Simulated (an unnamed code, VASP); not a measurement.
**Ta: VASP beside the unnamed code**

```
Ta
1.0
    -1.62767    1.62767    1.62767
     1.62767   -1.62767    1.62767
     1.62767    1.62767   -1.62767
Ta
1
Direct
  0.00000 0.00000 0.00000
```

Alike in both runs: task single point; functional LDA; k mesh 14 × 14 × 14; no spin polarisation.

```csv
,VASP,unnamed code
version,VASP 6.6.1,unnamed code
potentials or method,"VASP PAW LDA potentials, release 64 (Ta_pv), cutoff 520 eV","plane waves (420 eV) with PAW, scalar-relativistic"
occupations,"methfessel-paxton of order 1, width 1 eV","cold, width 1 eV"
valence electrons in the cell,11,13
```

The unnamed code gave:

```
pressure (GPa) : -1.2
```

**Question.** What did VASP give for the same quantities?

**Answer.** Pressure (GPa): 0.5.

LDA's correlation is that of Perdew and Zunger in VASP and of Perdew and Wang (1992) in the unnamed code. VASP's potentials hold 11 valence electrons a cell and the unnamed code's 13, so a difference there can come from the potentials and not from the codes.

Spin-orbit coupling is off throughout.

Time and hardware:

|  | VASP | unnamed code |
| --- | --- | --- |
| wall time | not given | 0.77 s |
| run on | 1 core | 2 threads |
| processor | Intel Xeon 6975P-C | Arm Neoverse V1 |
| launch command | `mpirun -np 1 vasp_std > vasp.out` | `dft run input.yaml --threads 2 --pin off --max-ram 5120MiB --backend cpu --events-out ev --progress --plain --runs-dir out` |

Each run was timed once on a shared host, so it is rough. A run may also have computed things that aren't shown. The unnamed code was a development build.
